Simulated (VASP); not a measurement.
Crystal: Rb3Sr.

```
Rb Sr
1.0
     6.82864    0.00000    0.00000
     0.00000    6.82864    0.00000
     0.00000    0.00000    6.82864
Rb Sr
3 1
Direct
  0.50000 0.00000 0.00000
  0.00000 0.50000 0.00000
  0.00000 0.00000 0.50000
  0.50000 0.50000 0.50000
```

```yaml
Program: VASP 6.6.1
Task: relaxation of cell and atoms
Functional: LDA
Potentials_or_basis: VASP PAW LDA potentials, release 64 (Rb_sv, Sr_sv)
Cutoff: 500 eV
k_mesh: 3 × 3 × 3
Occupations: methfessel-paxton, width 0.1 eV
Spin: no spin polarisation
```

At the start: pressure -0.5 GPa; volume 79.61 Å³/atom.

Problem. How do energy, volume and symmetry change on relaxing?

Solution. Over 4 steps the energy falls by 15.7 meV/atom and the volume is 70.26 Å³/atom (-11.7 %); space group Pm-3m (No. 221, to 0.1 Å) before and after.

Step by step:
```tsv
step	energy change (eV)	largest force (eV/Å)	pressure (GPa)	volume (Å³)
1	0.0000	0.0000	-0.49	318.42
2	-0.0304	0.0000	-0.38	307.26
3	-0.0611	0.0000	-0.09	286.99
4	-0.0627	0.0000	0.01	281.04
```

Final structure:
```yaml
crystal:
  lattice:
    - [6.55025, 0.00000, 0.00000]
    - [0.00000, 6.55025, 0.00000]
    - [0.00000, 0.00000, 6.55025]
  atoms:
    - { symbol: Rb, position: [0.50000, 0.00000, 0.00000] }
    - { symbol: Rb, position: [0.00000, 0.50000, 0.00000] }
    - { symbol: Rb, position: [0.00000, 0.00000, 0.50000] }
    - { symbol: Sr, position: [0.50000, 0.50000, 0.50000] }
```

Timing: the LDA cell relaxation behind this (4 atoms in its input) took 2.7 min (wall time) on one MPI rank of Intel Xeon (Emerald Rapids). The command was `mpirun -np 1 vasp_std > vasp.out`. The host was shared with other jobs, which can slow a run.
